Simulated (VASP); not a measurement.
# Co (Fd-3m) in VASP: further runs, part 2 of 2

VASP 6.6.1. The steps go on from the part before.

## (3) Relaxation of cell and atoms, PBE

This run uses another cell than the first one, of 14.83 Å³/atom, 0.997 times its volume.

Input file INCAR:

```
SYSTEM = Co
  PREC = Accurate
  ENCUT = 600
  EDIFF = 1E-6
  ISMEAR = 0
  SIGMA = 0.1
  LREAL = .FALSE.
  LASPH = .TRUE.
  NELM = 60
  ALGO = Fast
  ISIF = 3
  LWAVE = .FALSE.
  LCHARG = .FALSE.
  GGA = PE
  IBRION = 2
  NSW = 100
  EDIFFG = -0.01
```

Input file KPOINTS:

```
regular mesh
0
G
  20 20 20
  0 0 0
```

Input file POSCAR:

```
Co
1.0
    0.0000000000      2.4569789975      2.4569789975
    2.4569789975      0.0000000000      2.4569789975
    2.4569789975      2.4569789975      0.0000000000
Co
2
Direct
    0.0000000000      0.0000000000      0.0000000000
    0.2500000000      0.2500000000      0.2500000000
```

Potentials or basis: VASP PAW PBE potentials, release 64 (Co).

Run with:

```console
$ cat potpaw_PBE.64/Co/POTCAR > POTCAR
$ mpirun -np 1 vasp_std > vasp.out
```

OUTCAR:

```text
SYSTEM = Co
   PREC = Accurate
   ENCUT = 600
   EDIFF = 1E-6
   ISMEAR = 0
   LREAL = .FALSE.
   LASPH = .TRUE.
   NELM = 60
   ISIF = 3
   GGA = PE
   IBRION = 2
   NSW = 100
   EDIFFG = -0.01

 ion  position               nearest neighbor table
   1  0.000  0.000  0.000-   2 2.13   2 2.13   2 2.13   2 2.13
   2  0.250  0.250  0.250-   1 2.13   1 2.13   1 2.13   1 2.13

  LATTYP: Found a face centered cubic cell.
 ALAT       =     4.9139579950

  Lattice vectors:

 A1 = (   0.0000000000,   2.4569789975,   2.4569789975)
 A2 = (   2.4569789975,   0.0000000000,   2.4569789975)
 A3 = (   2.4569789975,   2.4569789975,   0.0000000000)

Analysis of symmetry for initial positions (statically):
=====================================================================
 Subroutine PRICEL returns:
 Original cell was already a primitive cell.

 Routine SETGRP: Setting up the symmetry group for a
 face centered cubic supercell.

 Subroutine GETGRP returns: Found 48 space group operations
 (whereof 24 operations were pure point group operations)
 out of a pool of 48 trial point group operations.

The static configuration has the point symmetry T_d .
 The point group associated with its full space group is O_h .

Analysis of symmetry for dynamics (positions and initial velocities):
=====================================================================
 Subroutine PRICEL returns:
 Original cell was already a primitive cell.

 Routine SETGRP: Setting up the symmetry group for a
 face centered cubic supercell.

 Subroutine GETGRP returns: Found 48 space group operations
 (whereof 24 operations were pure point group operations)
 out of a pool of 48 trial point group operations.

The dynamic configuration has the point symmetry T_d .
 The point group associated with its full space group is O_h .

 Subroutine INISYM returns: Found 48 space group operations
 (whereof 24 operations are pure point group operations),
 and found     1 'primitive' translations
[... 124 lines left out ...]
   LEPSILON=     F    determine dielectric tensor
   LRPA    =     F    only Hartree local field effects (RPA)
 conjugate gradient relaxation of ions
 non-spin polarized calculation
 RMM-DIIS sequential band-by-band and
 Gauss-broadening in eV      SIGMA  =   0.10
  energy-cutoff  :      600.00
  volume of cell :       29.66
 maximum number of plane-waves:      1010
   NGX = 13   NGY = 13   NGZ = 13

 number of electron      17.9999991 magnetization

 Free energy of the ion-electron system (eV)
  ---------------------------------------------------
  ext. energy  EPLUGINS =         0.00000000
  ---------------------------------------------------
  free energy    TOTEN  =       -11.40231846 eV

  energy without entropy =      -11.37922877  energy(sigma->0) =      -11.39077362

 E-fermi :   6.3622     XC(G=0): -11.3658

 val. band max:        6.3616015769   @ k =  -0.4500   0.3500   0.1500
 cond. band min:       6.3624757474   @ k =  -0.3000   0.3000   0.1000
 fundamental gap:      0.0008741705
 Fermi energy:         6.3622058476

 k-point     1 :       0.0000    0.0000    0.0000
  band No.  band energies     occupation
      1      -0.5334      2.00000
      2       3.3266      2.00000
      3       3.3266      2.00000
      4       3.4854      2.00000
      5       3.4854      2.00000
      6       3.4854      2.00000
      7       5.3020      2.00000
      8       5.3020      2.00000
      9       5.3020      2.00000
     10       6.6308      0.00015
     11       6.6308      0.00015
     12      19.6815      0.00000
     13      19.7253      0.00000
[... 354 lines left out ...]
  band No.  band energies     occupation
      1       1.8141      2.00000
      2       3.1559      2.00000
      3       3.3121      2.00000
      4       3.5907      2.00000
      5       3.7034      2.00000
      6       3.8359      2.00000
      7       4.6272      2.00000
      8       5.4600      2.00000
      9       5.6939      2.00000
     10       6.4302      0.33630
     11       6.5954      0.00098
     12       9.5120      0.00000
     13      15.6697      0.00000

 [... further k-points ...]

------------------------ aborting loop because EDIFF is reached ----------------------------------------

  FORCE on cell =-STRESS in cart. coord.  units (eV):
  Direction    XX          YY          ZZ          XY          YZ          ZX
  --------------------------------------------------------------------------------------
  -------------------------------------------------------------------------------------
  Total        0.0043537      0.0043537      0.0043537      0.0000000     -0.0000000      0.0000000
  in kB        0.2351427      0.2351427      0.2351427      0.0000000     -0.0000000      0.0000000
  external PRESSURE =       0.2351427 kB  Pullay stress =       0.0000000 kB

 VOLUME and BASIS-vectors are now :
 -----------------------------------------------------------------------------
  energy-cutoff  :      600.00
  volume of cell :       29.66
      direct lattice vectors                 reciprocal lattice vectors
     0.000000000  2.456978997  2.456978997    -0.203501943  0.203501943  0.203501943
     2.456978997  0.000000000  2.456978997     0.203501943 -0.203501943  0.203501943
     2.456978997  2.456978997  0.000000000     0.203501943  0.203501943 -0.203501943

 POSITION                                       TOTAL-FORCE (eV/Angst)
 -----------------------------------------------------------------------------------
      0.00000      0.00000      0.00000        -0.000000     -0.000000     -0.000000
      1.22849      1.22849      1.22849         0.000000      0.000000      0.000000
 -----------------------------------------------------------------------------------
    total drift:                                0.000000      0.000000      0.000000

  FREE ENERGIE OF THE ION-ELECTRON SYSTEM (eV)
  ---------------------------------------------------
  free  energy   TOTEN  =       -11.4023184596 eV

  energy  without entropy=      -11.3792287725  energy(sigma->0) =      -11.39077362

 reached required accuracy - stopping structural energy minimisation
```

CONTCAR:

```text
Co
   1.00000000000000
     0.0000000000000000    2.4569789974999998    2.4569789974999998
     2.4569789974999998    0.0000000000000000    2.4569789974999998
     2.4569789974999998    2.4569789974999998    0.0000000000000000
  Co
     2
Direct
     0.0000000000000000    0.0000000000000000    0.0000000000000000
     0.2500000000000000    0.2500000000000000    0.2500000000000000

  0.00000000E+00  0.00000000E+00  0.00000000E+00
  0.00000000E+00  0.00000000E+00  0.00000000E+00
```

It took 1.9 min on 1 thread of Intel Xeon 6975P-C (Granite Rapids), shared host; peak memory 0.24 GiB.

What came out:

* Free energy: -11.4023 eV
* Pressure after relaxing: 0.0 GPa
* Band gap on the k mesh: zero (band 9 reaches 6.81 eV, above the bottom of band 10 at 5.98 eV)

Final structure:
```cif
data_structure
_symmetry_space_group_name_H-M 'P 1'
_symmetry_Int_Tables_number 1
_cell_length_a 3.4747
_cell_length_b 3.4747
_cell_length_c 3.4747
_cell_angle_alpha 60.000
_cell_angle_beta 60.000
_cell_angle_gamma 60.000
_cell_volume 29.66
loop_
_atom_site_label
_atom_site_type_symbol
_atom_site_fract_x
_atom_site_fract_y
_atom_site_fract_z
_atom_site_occupancy
Co1 Co 0.00000 0.00000 0.00000 1
Co2 Co 0.25000 0.25000 0.25000 1
```

Caveat: the relaxation stopped at its first step, so nothing moved; the run has no spin polarisation.
